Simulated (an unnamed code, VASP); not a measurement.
## TaCuN2: VASP beside the unnamed code

```xyz
4
Lattice="1.5680 0.9053 5.8127 -1.5680 0.9053 5.8127 0.0000 -1.8106 5.8127" Properties=species:S:1:pos:R:3 pbc="T T T"
Ta    0.0000    0.0000    8.7190
Cu    0.0000    0.0000    0.0000
N     0.0000    0.0000    2.0751
N     0.0000    0.0000   15.3629
```

Alike in both runs: task single point; functional PBEsol; k mesh 12 × 12 × 12; occupations fermi-dirac, width 0.05 eV; no spin polarisation.

|  | VASP | unnamed code |
| --- | --- | --- |
| version | VASP 6.6.1 | unnamed code |
| potentials or method | VASP PAW PBE potentials, release 64 (Ta_pv, Cu, N), cutoff 520 eV | all-electron LAPW, scalar-relativistic |

|  | VASP | unnamed code | unnamed code less VASP |
| --- | --- | --- | --- |
| pressure (GPa) | 18.7 | 17.3 | -1.45 |
| traceless stress, the component that is largest in VASP (GPa) | -15.26 | -14.99 | +0.272 |
| rms of the force components (eV/Å) | 2.653 | 2.605 | -0.0472 |

VASP's potentials were made for PBE, not for PBEsol. Atom by atom the forces differ by 0.047 eV/Å (rms over components). The unnamed code ran all-electron here, and VASP with PAW potentials.

Neither program's run includes spin-orbit coupling.

How long it took:

|  | VASP | unnamed code |
| --- | --- | --- |
| wall time | not given | 288 s |
| run on | 1 core | 1 thread |
| processor | AMD EPYC 9R14 (Zen 4) | Arm Neoverse V2 |
| launch command | `mpirun -np 1 vasp_std > vasp.out` | `dft run input.yaml --threads 1 --pin off --max-ram 4096MiB --backend cpu --events-out ev --progress --plain --runs-dir out` |

Each run was timed once on a shared host, so it is rough. A time includes anything else that the run computed. The unnamed code was a development build. These times show the scale of the cost.
